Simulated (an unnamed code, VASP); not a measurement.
One calculation of Cd, two programs

The input INCAR:

```
ALGO = Normal
EDIFF = 1E-6
EDIFFG = -0.002
ENCUT = 600
IBRION = 2
ISIF = 3
ISMEAR = -1
LASPH = True
LCHARG = False
LREAL = False
LWAVE = False
NELM = 60
NSW = 100
PREC = Accurate
SIGMA = 0.05
```

KPOINTS

```
k-points
0
Gamma
  18 18 8
```

File POSCAR:

```
Cd
1.0
    2.9788700000      0.0000000000      0.0000000000
   -1.4894350000      2.5797770946      0.0000000000
    0.0000000000      0.0000000000      5.6176500000
Cd
2
Direct
    0.3333333333      0.6666666667      0.2500000000
    0.6666666667      0.3333333333      0.7500000000
```

Input for the unnamed code:

```yaml
crystal:
  lattice:
    - [2.97887000001, 0.0, 0.0]
    - [-1.48943500001, 2.57977709458, 0.0]
    - [0.0, 0.0, 5.61765]
  atoms:
    - { symbol: Cd, position: [0.333333333333, 0.666666666667, 0.25] }
    - { symbol: Cd, position: [0.666666666667, 0.333333333333, 0.75] }
kpoints:
  mp_grid: { grid: [18, 18, 8] }
scf:
  occupations: { method: fermi_dirac, width: 0.05 }
hamiltonian:
  xc: lda
  pseudopotentials: { kind: paw }
relax:
  f_tol: 0.002
  max_steps: 80
  cell: {}
output:
  forces: true
  stress: true
```

Alike in both runs: task relaxation of cell and atoms; functional LDA; k mesh 18 × 18 × 8; occupations fermi-dirac, width 0.05 eV; no spin polarisation.

```csv
,VASP,unnamed code
version,VASP 6.6.1,unnamed code
potentials or method,"VASP PAW LDA potentials, release 64 (Cd)","PAW with the unnamed code's default frozen-core files, scalar-relativistic"
plane-wave cutoff (eV),600,420
valence electrons in the cell,24,40
```

VASP gave:

- relaxed volume (Å³/atom): 20.23
- relaxed length of the cell vector where the two differ most in proportion (Å): 2.909

Q: Estimate the unnamed code's values.

A: Relaxed volume (Å³/atom): 20.10; relaxed length of the cell vector where the two differ most in proportion (Å): 2.897.

LDA's correlation is that of Perdew and Zunger in VASP and of Perdew and Wang (1992) in the unnamed code. VASP's potentials hold 24 valence electrons a cell and the unnamed code's 40, so a difference there can come from the potentials and not from the codes.

Run times:

|  | unnamed code | VASP |
| --- | --- | --- |
| wall time | 41 s | not given |
| run on | 1 thread | 1 core |
| processor | Arm Neoverse V1 | Intel Xeon 8259CL |
| launch command | `dft run input.yaml --threads 1 --pin off --max-ram 3072MiB --backend cpu --events-out ev --progress --plain --runs-dir out` | `mpirun -np 1 vasp_std > vasp.out` |

Each run was timed once on a host shared with other jobs, which can slow it. The unnamed code's time covers its whole relaxation, of 6 steps. The unnamed code was a development build. These times show the scale of the cost.
